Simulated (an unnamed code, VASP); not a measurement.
# Two plane-wave programs on BaTiO3

```xyz
5
Lattice="4.0912 0.0000 0.0000 0.0000 4.0912 0.0000 0.0000 0.0000 4.2364" Properties=species:S:1:pos:R:3 pbc="T T T"
Ba    2.0456    2.0456    2.5192
Ti    0.0000    0.0000    0.4708
O     0.0000    2.0456    0.2588
O     2.0456    0.0000    0.2588
O     0.0000    0.0000    2.2539
```

Change from the starting cell: hydrostatic strain +3.0%.

Alike in both runs: task single point; functional HSE06; k mesh 4 × 4 × 4; no spin polarisation.

|  | VASP | unnamed code |
| --- | --- | --- |
| version | VASP 6.6.1 | unnamed code |
| potentials or method | VASP PAW PBE potentials, release 64 (Ba_sv, Ti_sv, O) | plane waves, PAW |
| plane-wave cutoff (eV) | 520 | 420 |
| occupations | gaussian, width 0.01 eV | fixed |
| valence electrons in the cell | 40 | 40 |

|  | VASP | unnamed code | unnamed code less VASP |
| --- | --- | --- | --- |
| gap on the k mesh at the Fermi level (eV) | 3.14 | 3.19 | +0.053 |
| pressure (GPa) | -10.6 | -11.8 | -1.18 |
| traceless stress, the component that is largest in VASP (GPa) | 3.30 | 3.16 | -0.147 |
| rms of the force components (eV/Å) | 0.112 | 0.151 | +0.0387 |

Atom by atom the forces differ by 0.041 eV/Å (rms over components). The unnamed code's warnings: stress exchange threshold loose, stress scf threshold loose.

Neither program's run includes spin-orbit coupling.

Time and hardware:

- unnamed code: 21 s of wall time on 1 NVIDIA H100 GPU, with 2 threads of an AMD EPYC 7R13 (Zen 3).

Each run was timed once on a shared host, so it is rough. A time includes anything else that the run computed. The unnamed code was a development build. These times show the scale of the cost.
